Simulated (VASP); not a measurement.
# Ge (I4_1/amd) in VASP: notebook

Ge is run at these levels: PBEsol; tasks: single point.

All numbers are computed with VASP 6.6.1; they aren't measurements. Logs are shortened: lines on timing, memory, paths and dates and some standing lists are left out, and cuts for length are marked.

## (1) The cell of the first run

Symmetry: I4_1/amd, No. 141, tetragonal system. The conventional cell has a = 3.900 Å, b = 3.900 Å, c = 5.940 Å, α = 90.00°, β = 90.00°, γ = 90.00°. Ge (site symmetry -4m2) has 4 Ge at 2.45 Å within 3.2 Å.

## (2) Single point, PBEsol (strain -0.025 along x and y, +0.050 along z)

INCAR

```
PREC     = Accurate       # precision mode
ENCUT    = 520            # plane-wave cutoff, eV
EDIFF    = 1E-6           # SCF threshold, eV
ISMEAR   = 0              # smearing method
SIGMA    = 0.15           # smearing width, eV
LREAL    = False          # projectors in reciprocal space
LASPH    = True           # aspherical terms in the spheres
NELM     = 60             # most SCF steps
ALGO     = Normal         # electronic algorithm
ISIF     = 2              # what is computed and relaxed
LWAVE    = False          # write WAVECAR
LCHARG   = False          # write CHGCAR
GGA      = PS             # functional
NBANDS   = 21             # bands
```

KPOINTS

```
Automatic mesh
0
Gamma
  14 14 14
```

POSCAR

```
Ge
1.0
    0.0000000000      2.7580507500      2.9702085000
    2.7580507500      0.0000000000      2.9702085000
    2.7580507500      2.7580507500      0.0000000000
Ge
2
Direct
    0.5000000000      0.5000000000      0.5000000000
    0.7500000000      0.7500000000      0.7500000000
```

Potentials or basis: VASP PAW PBE potentials, release 64 (Ge_d).

Launch:

```sh
$ cat potpaw_PBE.64/Ge_d/POTCAR > POTCAR
$ mpirun -np 1 vasp_std > vasp.out
```

OUTCAR:

```text
PREC = Accurate
   ENCUT = 520
   EDIFF = 1E-6
   ISMEAR = 0
   LREAL = False
   LASPH = True
   NELM = 60
   ISIF = 2
   GGA = PS

 ion  position               nearest neighbor table
   1  0.500  0.500  0.500-   2 2.45   2 2.45   2 2.45   2 2.45
   2  0.750  0.750  0.750-   1 2.45   1 2.45   1 2.45   1 2.45

  LATTYP: Found a body centered tetragonal cell.
 ALAT       =     3.9004727764
 C/A-ratio  =     1.5229992210

  Lattice vectors:

 A1 = (  -2.7580507500,   0.0000000000,   2.9702085000)
 A2 = (   2.7580507500,   0.0000000000,   2.9702085000)
 A3 = (   0.0000000000,   2.7580507500,  -2.9702085000)

Analysis of symmetry for initial positions (statically):
=====================================================================
 Subroutine PRICEL returns:
 Original cell was already a primitive cell.

 Routine SETGRP: Setting up the symmetry group for a
 body centered tetragonal supercell.

 Subroutine GETGRP returns: Found 16 space group operations
 (whereof  8 operations were pure point group operations)
 out of a pool of 16 trial point group operations.

The static configuration has the point symmetry D_2d.
 The point group associated with its full space group is D_4h.

Analysis of symmetry for dynamics (positions and initial velocities):
=====================================================================
 Subroutine PRICEL returns:
 Original cell was already a primitive cell.

 Routine SETGRP: Setting up the symmetry group for a
 body centered tetragonal supercell.

 Subroutine GETGRP returns: Found 16 space group operations
 (whereof  8 operations were pure point group operations)
 out of a pool of 16 trial point group operations.

The dynamic configuration has the point symmetry D_2d.
 The point group associated with its full space group is D_4h.

 Subroutine INISYM returns: Found 16 space group operations
 (whereof  8 operations are pure point group operations),
 and found     1 'primitive' translations

----------------------------------------------------------------------------------------

                                     Primitive cell

  volume of cell :      45.1878

  direct lattice vectors                    reciprocal lattice vectors
     0.000000000  2.758050750  2.970208500    -0.181287455  0.181287455  0.168338351
     2.758050750  0.000000000  2.970208500     0.181287455 -0.181287455  0.168338351
     2.758050750  2.758050750  0.000000000     0.181287455  0.181287455 -0.168338351

  length of vectors
     4.053268123  4.053268123  3.900472776     0.306705205  0.306705205  0.306705205

  position of ions in fractional coordinates (direct lattice)
     0.500000000  0.500000000  0.500000000
     0.750000000  0.750000000  0.750000000

  ion indices of the primitive-cell ions
   primitive index   ion index
                 1           1
                 2           2

----------------------------------------------------------------------------------------

 KPOINTS: Automatic mesh

Automatic generation of k-mesh.
 Grid dimensions read from file:
 generate k-points for:   14   14   14

 Generating k-lattice:

  Cartesian coordinates                     Fractional coordinates (reciprocal lattice)
    -0.012949104  0.012949104  0.012024168     0.071428571 -0.000000000  0.000000000
     0.012949104 -0.012949104  0.012024168    -0.000000000  0.071428571  0.000000000
     0.012949104  0.012949104 -0.012024168     0.000000000  0.000000000  0.071428571

  Length of vectors
     0.021907515  0.021907515  0.021907515

  Shift w.r.t. Gamma in fractional coordinates (k-lattice)
     0.000000000  0.000000000  0.000000000

 Subroutine IBZKPT returns following result:
 ===========================================

 Found    244 irreducible k-points:

 Following reciprocal coordinates:
            Coordinates               Weight
  0.000000  0.000000  0.000000      1.000000
  0.071429 -0.000000  0.000000      8.000000
  0.142857  0.000000  0.000000      8.000000
  0.214286 -0.000000  0.000000      8.000000
  0.285714 -0.000000  0.000000      8.000000
  0.357143 -0.000000  0.000000      8.000000
[... 16 lines left out ...]
  0.214286  0.142857  0.000000      8.000000
  0.285714  0.142857  0.000000      8.000000
 [... further k-points ...]
   k-points           NKPTS =    244   k-points in BZ     NKDIM =    244   number of bands    NBANDS=     21
   number of dos      NEDOS =    301   number of ions     NIONS =      2
   total plane-waves  NPLWV =  27000
   dimension x,y,z NGX =    30 NGY =   30 NGZ =   30
   dimension x,y,z NGXF=    60 NGYF=   60 NGZF=   60
   ions per type =               2
   NGX,Y,Z   is equivalent  to a cutoff of  12.30, 12.30, 12.79 a.u.
   NGXF,Y,Z  is equivalent  to a cutoff of  24.61, 24.61, 25.57 a.u.
 SYSTEM =  unknown system
   PREC   = accura    normal or accurate (medium, high low for compatibility)
   ISTART =      0    job   : 0-new  1-cont  2-samecut
   ICHARG =      2    charge: 1-file 2-atom 10-const
   ISPIN  =      1    spin polarized calculation?
   LNONCOLLINEAR =      F non collinear calculations
   LSORBIT =      F    spin-orbit coupling
   LASPH  =      T    aspherical Exc in radial PAW
   ENCUT  =  520.0 eV  38.22 Ry    6.18 a.u.   7.54  7.54  7.25*2*pi/ulx,y,z
   NELM   =     60;   NELMIN=  2; NELMDL= -5     # of ELM steps
   EDIFF  = 0.1E-05   stopping-criterion for ELM
   LREAL  =      F    real-space projection
   EDIFFG = 0.1E-04   stopping-criterion for IOM
   NSW    =      0    number of steps for IOM
   IBRION =     -1    ionic relax: 0-MD 1-quasi-New 2-CG
   NFREE  =      0    steps in history (QN), initial steepest desc. (CG)
   ISIF   =      2    stress and relaxation
   ISYM   =      2    0-nonsym 1-usesym 2-fastsym
   POTIM  = 0.5000    time-step for ionic-motion
   TEBEG  =    0.0;   TEEND  =   0.0 temperature during run
   PSTRESS=    0.0 pullay stress
   NELECT =      28.0000    total number of electrons
   NUPDOWN=      -1.0000    fix difference up-down
   EMIN   =  10.00;   EMAX   =-10.00  energy-range for DOS
   EFERMI =   0.00;   METHOD = LEGACY
   ISMEAR =     0;   SIGMA  =   0.15  broadening in eV -4-tet -1-fermi 0-gaus
   EFERMI_NEDOS =   21; number of points for ismear=-14 and -15
   IALGO  =     38    algorithm
   IMIX   =      4    mixing-type and parameters
     AMIX     =   0.40;   BMIX     =  1.00
     AMIX_MAG =   1.60;   BMIX_MAG =  1.00
  volume/ion in A,a.u.               =      22.59       152.47
  Fermi-wavevector in a.u.,A,eV,Ry     =   1.395684  2.637460 26.503240  1.947933
  Thomas-Fermi vector in A             =   2.519112
   LORBIT       =      0    0 simple, 1 ext, 2 COOP (PROOUT), +10 PAW based schemes
   GGA     = PS    functional components
   LHFCALC =     F    Hartree Fock is set to
   AEXX    =    0.0000 exact exchange contribution
   IVDW    =     0    specifies the selected vdW correction
   LEPSILON=     F    determine dielectric tensor
   LRPA    =     F    only Hartree local field effects (RPA)
 non-spin polarized calculation
 Gauss-broadening in eV      SIGMA  =   0.15
  energy-cutoff  :      520.00
  volume of cell :       45.19
 maximum number of plane-waves:      1235
   NGX = 15   NGY = 15   NGZ = 15

 number of electron      28.0000026 magnetization

 Free energy of the ion-electron system (eV)
  ---------------------------------------------------
  ext. energy  EPLUGINS =         0.00000000
  ---------------------------------------------------
  free energy    TOTEN  =        -9.83384404 eV

  energy without entropy =       -9.83279384  energy(sigma->0) =       -9.83331894

 E-fermi :   4.9653     XC(G=0): -10.1447

 val. band max:        4.9522425126   @ k =   0.4286  -0.0000   0.0000
 cond. band min:       4.9710109347   @ k =   0.0714  -0.0000   0.0000
 fundamental gap:      0.0187684222
 Fermi energy:         4.9653313617

 k-point     1 :       0.0000    0.0000    0.0000
  band No.  band energies     occupation
      1     -19.8876      2.00000
      2     -19.8876      2.00000
      3     -19.8704      2.00000
      4     -19.8484      2.00000
      5     -19.8420      2.00000
      6     -19.6553      2.00000
[... 13 lines left out ...]
     20      13.4931      0.00000
     21      14.4726      0.00000

 k-point     2 :       0.0714   -0.0000    0.0000
  band No.  band energies     occupation
      1     -19.8907      2.00000
      2     -19.8874      2.00000
      3     -19.8741      2.00000
      4     -19.8426      2.00000
      5     -19.8381      2.00000
      6     -19.6570      2.00000
[... 13 lines left out ...]
     20      13.1023      0.00000
     21      14.5242      0.00000

 k-point     3 :       0.1429    0.0000    0.0000
  band No.  band energies     occupation
      1     -19.8976      2.00000
      2     -19.8881      2.00000
      3     -19.8779      2.00000
      4     -19.8315      2.00000
      5     -19.8294      2.00000
      6     -19.6615      2.00000
[... 13 lines left out ...]
     20      12.7954      0.00000
     21      13.8153      0.00000

 k-point     4 :       0.2143   -0.0000    0.0000
  band No.  band energies     occupation
      1     -19.9045      2.00000
      2     -19.8911      2.00000
      3     -19.8771      2.00000
      4     -19.8201      2.00000
      5     -19.8200      2.00000
      6     -19.6667      2.00000
[... 13 lines left out ...]
     20      13.1728      0.00000
     21      13.4269      0.00000

 k-point     5 :       0.2857   -0.0000    0.0000
  band No.  band energies     occupation
      1     -19.9100      2.00000
      2     -19.8938      2.00000
      3     -19.8741      2.00000
      4     -19.8123      2.00000
      5     -19.8105      2.00000
      6     -19.6713      2.00000
[... 13 lines left out ...]
     20      13.4898      0.00000
     21      13.5431      0.00000

 k-point     6 :       0.3571   -0.0000    0.0000
  band No.  band energies     occupation
      1     -19.9137      2.00000
      2     -19.8951      2.00000
      3     -19.8711      2.00000
      4     -19.8073      2.00000
      5     -19.8040      2.00000
      6     -19.6743      2.00000
[... 13 lines left out ...]
     20      14.0381      0.00000
     21      14.4439      0.00000

 k-point     7 :       0.4286   -0.0000    0.0000
  band No.  band energies     occupation
      1     -19.9158      2.00000
      2     -19.8956      2.00000
      3     -19.8689      2.00000
      4     -19.8047      2.00000
      5     -19.8004      2.00000
      6     -19.6760      2.00000
[... 13 lines left out ...]
     20      14.9594      0.00000
     21      15.6915      0.00000
[... 291 lines left out ...]
      1     -19.9038      2.00000
      2     -19.8816      2.00000
      3     -19.8765      2.00000
      4     -19.8337      2.00000
      5     -19.8198      2.00000
      6     -19.6639      2.00000
[... 13 lines left out ...]
     20      13.0724      0.00000
     21      13.6131      0.00000

 k-point    21 :      -0.0714    0.0714    0.0000
  band No.  band energies     occupation
      1     -19.8965      2.00000
      2     -19.8834      2.00000
      3     -19.8741      2.00000
      4     -19.8422      2.00000
      5     -19.8303      2.00000
      6     -19.6524      2.00000
[... 13 lines left out ...]
     20      13.5740      0.00000
     21      13.6759      0.00000

 k-point    22 :       0.1429    0.1429    0.0000
  band No.  band energies     occupation
      1     -19.8966      2.00000
      2     -19.8966      2.00000
      3     -19.8901      2.00000
      4     -19.8313      2.00000
      5     -19.8082      2.00000
      6     -19.6928      2.00000
[... 13 lines left out ...]
     20      12.5056      0.00000
     21      15.4579      0.00000

 k-point    23 :       0.2143    0.1429    0.0000
  band No.  band energies     occupation
      1     -19.9025      2.00000
      2     -19.9018      2.00000
      3     -19.8898      2.00000
      4     -19.8243      2.00000
      5     -19.7944      2.00000
      6     -19.7060      2.00000
[... 13 lines left out ...]
     20      13.2736      0.00000
     21      15.1724      0.00000

 k-point    24 :       0.2857    0.1429    0.0000
  band No.  band energies     occupation
      1     -19.9088      2.00000
      2     -19.9076      2.00000
      3     -19.8844      2.00000
      4     -19.8158      2.00000
      5     -19.7824      2.00000
      6     -19.7160      2.00000
[... 13 lines left out ...]
     20      14.0432      0.00000
     21      14.9293      0.00000

 [... further k-points ...]

------------------------ aborting loop because EDIFF is reached ----------------------------------------

  FORCE on cell =-STRESS in cart. coord.  units (eV):
  Direction    XX          YY          ZZ          XY          YZ          ZX
  --------------------------------------------------------------------------------------
  -------------------------------------------------------------------------------------
  Total        0.6710477      0.6710477     -0.9870970      0.0000000      0.0000000      0.0000000
  in kB       23.7926342     23.7926342    -34.9984632      0.0000000      0.0000000      0.0000000
  external PRESSURE =       4.1956018 kB  Pullay stress =       0.0000000 kB

 VOLUME and BASIS-vectors are now :
 -----------------------------------------------------------------------------
  energy-cutoff  :      520.00
  volume of cell :       45.19
      direct lattice vectors                 reciprocal lattice vectors
     0.000000000  2.758050750  2.970208500    -0.181287455  0.181287455  0.168338351
     2.758050750  0.000000000  2.970208500     0.181287455 -0.181287455  0.168338351
     2.758050750  2.758050750  0.000000000     0.181287455  0.181287455 -0.168338351

 POSITION                                       TOTAL-FORCE (eV/Angst)
 -----------------------------------------------------------------------------------
      2.75805      2.75805      2.97021         0.000000      0.000000     -0.000000
      4.13708      4.13708      4.45531        -0.000000     -0.000000      0.000000
 -----------------------------------------------------------------------------------
    total drift:                                0.000000     -0.000000      0.000000

  FREE ENERGIE OF THE ION-ELECTRON SYSTEM (eV)
  ---------------------------------------------------
  free  energy   TOTEN  =        -9.8338440351 eV

  energy  without entropy=       -9.8327938405  energy(sigma->0) =       -9.83331894
```

It took 73 s on 1 thread of Intel Xeon 6975P-C (Granite Rapids), shared host; peak memory 0.3 GiB.

What came out:

- Free energy: -9.8338 eV
- Pressure: 0.4 GPa
- Band gap on the k mesh: zero (bands 14 and 15 overlap by 0.19 eV)

Caveat: the cell differs from its parent crystal (strain -0.025 along x and y, +0.050 along z); the stress differs along the axes, from -3 to 2 GPa; semilocal functionals underestimate gaps, and a narrow one can read as zero; the PAW data sets were made with another functional, which shifts forces and pressure a little.

## (3) Single point, PBEsol (strain +0.025 along x and y, -0.050 along z)

INCAR

```
ALGO = Normal ; EDIFF = 1E-7
ENCUT = 520 ; GGA = PS
ISIF = 2 ; ISMEAR = 0
LASPH = True ; LCHARG = False
LREAL = False ; LWAVE = False
NBANDS = 21 ; NELM = 100
PREC = Accurate ; SIGMA = 0.15
```

KPOINTS

```
k-points
0
Gamma
  14 14 14
```

POSCAR

```
Ge
1.0
    0.0000000000      2.8994892500      2.6873315000
    2.8994892500      0.0000000000      2.6873315000
    2.8994892500      2.8994892500      0.0000000000
Ge
2
Direct
    0.5000000000      0.5000000000      0.5000000000
    0.7500000000      0.7500000000      0.7500000000
```

Potentials or basis: VASP PAW PBE potentials, release 64 (Ge_d).

Launch:

```sh
$ cat potpaw_PBE.64/Ge_d/POTCAR > POTCAR
$ mpirun -np 1 vasp_std > vasp.out
```

Run time: 86 s. Hardware: 1 thread of Intel Xeon 6975P-C (Granite Rapids), shared host; peak memory 0.3 GiB.

It converged, with:

```
Free energy            : -9.8388 eV
Pressure               : 0.7 GPa
Band gap on the k mesh : zero (bands 14 and 15 overlap by 0.03 eV)
```

Stress tensor (GPa, compression positive):
```
-0.85  0.00  0.00
 0.00 -0.85  0.00
 0.00  0.00  3.70
```

Levels at points of the mesh, in eV from the Fermi level:
```tsv
k point	band 12	band 13	band 14	band 15	band 16	band 17
(0.00, 0.00, 0.00)	-0.22	-0.22	-0.08	0.32	2.28	2.64
(0.50, 0.00, 0.00)	-7.67	-1.77	-1.13	-0.01	3.43	4.02
(0.50, 0.50, 0.00)	-8.70	-3.47	-3.47	0.24	0.24	9.48
(0.50, 0.00, 0.50)	-9.07	-2.94	-2.94	0.83	0.83	9.13
```

Caveat: the cell differs from its parent crystal (strain +0.025 along x and y, -0.050 along z); semilocal functionals underestimate gaps, and a narrow one can read as zero; the PAW data sets were made with another functional, which shifts forces and pressure a little.
